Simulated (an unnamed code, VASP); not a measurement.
# Two plane-wave programs on Ca

The input INCAR:

```
SYSTEM = Ca
PREC = Accurate
ENCUT = 520
EDIFF = 1E-6
ISMEAR = 0
SIGMA = 0.1
LREAL = .FALSE.
LASPH = .TRUE.
NELM = 60
ALGO = Fast
ISIF = 2
LWAVE = .FALSE.
LCHARG = .FALSE.
GGA = PE
NBANDS = 22
```

KPOINTS

```
Automatic mesh
0
G
  12 12 12
  0 0 0
```

File POSCAR:

```
Ca
1.0
    1.9425347034      1.1215229340      8.5949798746
   -1.9425347034      1.1215229340      8.5949798746
    0.0000000000     -2.2430458678      8.5949798746
Ca
3
Direct
    0.0000000000      0.0000000000      0.0000000000
    0.2298886055      0.2298886055      0.2298886055
    0.7701113945      0.7701113945      0.7701113945
```

Input for the unnamed code:

```yaml
crystal:
  lattice:
    - [1.9425347034, 1.121522934, 8.5949798746]
    - [-1.9425347034, 1.121522934, 8.5949798746]
    - [0.0, -2.2430458678, 8.5949798746]
  atoms:
    - { symbol: Ca, position: [0.0, 0.0, 0.0] }
    - { symbol: Ca, position: [0.2298886055, 0.2298886055, 0.2298886055] }
    - { symbol: Ca, position: [0.7701113945, 0.7701113945, 0.7701113945] }
basis:
  ecutwfc: 420
kpoints:
  mp_grid: { grid: [12, 12, 12] }
hamiltonian:
  xc: pbe
scf:
  occupations: { method: gaussian, width: 0.1 }
output:
  forces: true
  stress: true
  eigenvalues: true
  populations: true
```

Alike in both runs: task single point; functional PBE; k mesh 12 × 12 × 12; occupations gaussian, width 0.1 eV; no spin polarisation.

|  | VASP | unnamed code |
| --- | --- | --- |
| version | VASP 6.6.1 | unnamed code |
| potentials or method | VASP PAW PBE potentials, release 64 (Ca_sv) | scalar-relativistic, plane waves, PAW |
| plane-wave cutoff (eV) | 520 | 420 |
| valence electrons in the cell | 30 | 30 |

|  | VASP | unnamed code | unnamed code less VASP |
| --- | --- | --- | --- |
| gap on the k mesh at the Fermi level (eV) | none | none | - |
| pressure (GPa) | 3.0 | 3.0 | -0.02 |
| traceless stress, the component that is largest in VASP (GPa) | 2.31 | 2.30 | -0.002 |
| rms of the force components (eV/Å) | 0.343 | 0.342 | -0.0007 |

Atom by atom the forces differ by 0.001 eV/Å (rms over components). A gap of «none» marks a metal or a gap that the smearing closes. The functional is the same, so the differences come from potentials, cutoffs and numerics.

Cost of the runs:

|  | unnamed code | VASP |
| --- | --- | --- |
| wall time | 43 s | not given |
| run on | 1 thread | 1 core |
| processor | not recorded | Intel Xeon 6975P-C (Granite Rapids) |
| launch command | `dft run input.yaml --threads 1 --pin off --max-ram 1331MiB --backend cpu --events-out ev --progress --plain --runs-dir out` | `mpirun -np 1 vasp_std > vasp.out` |

Each time is that of a single run on a shared host, so it is rough. A time includes anything else that the run computed. The unnamed code was a development build.
